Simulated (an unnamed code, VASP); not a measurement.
Two plane-wave programs on Hf4F

```xyz
5
Lattice="3.2048 0.0000 0.0000 -1.6024 2.7755 0.0000 0.0000 0.0000 24.5281" Properties=species:S:1:pos:R:3 pbc="T T T"
Hf    1.6024    0.9252    4.0000
Hf    0.0000    1.8503    6.5338
Hf    1.6024    0.9252    9.1563
Hf    0.0000    1.8503   11.5281
F     3.7390   -0.3084   13.9981
```

Alike in both runs: task single point; functional PBE; k mesh 9 × 9 × 1; occupations gaussian, width 0.1 eV; no spin polarisation.

|  | VASP | unnamed code |
| --- | --- | --- |
| version | VASP 6.6.1 | unnamed code |
| potentials or method | VASP PAW PBE potentials, release 64 (Hf_pv, F) | scalar-relativistic, plane waves, PAW |
| plane-wave cutoff (eV) | 640 | 420 |
| valence electrons in the cell | 47 | 111 |

```csv
,VASP,unnamed code,unnamed code less VASP
gap on the k mesh at the Fermi level (eV),none,none,-
rms of the force components (eV/Å),1.466,1.474,+0.0087
```

Atom by atom the forces differ by 0.018 eV/Å (rms over components). A gap of «none» marks a metal or a gap that the smearing closes. VASP's potentials hold 47 valence electrons a cell and the unnamed code's 111, so a difference there can come from the potentials and not from the codes.

Neither program's run includes spin-orbit coupling.

How long it took:

- unnamed code: 32 s of wall time on 1 thread of an Arm Neoverse V2, started by `dft run input.yaml --threads 1 --pin off --max-ram 3072MiB --backend cpu --events-out ev --progress --plain --runs-dir out`.

Each run was timed once on a host shared with other jobs, which can slow it. A time includes anything else that the run computed. The unnamed code was a development build. These times show the scale of the cost.
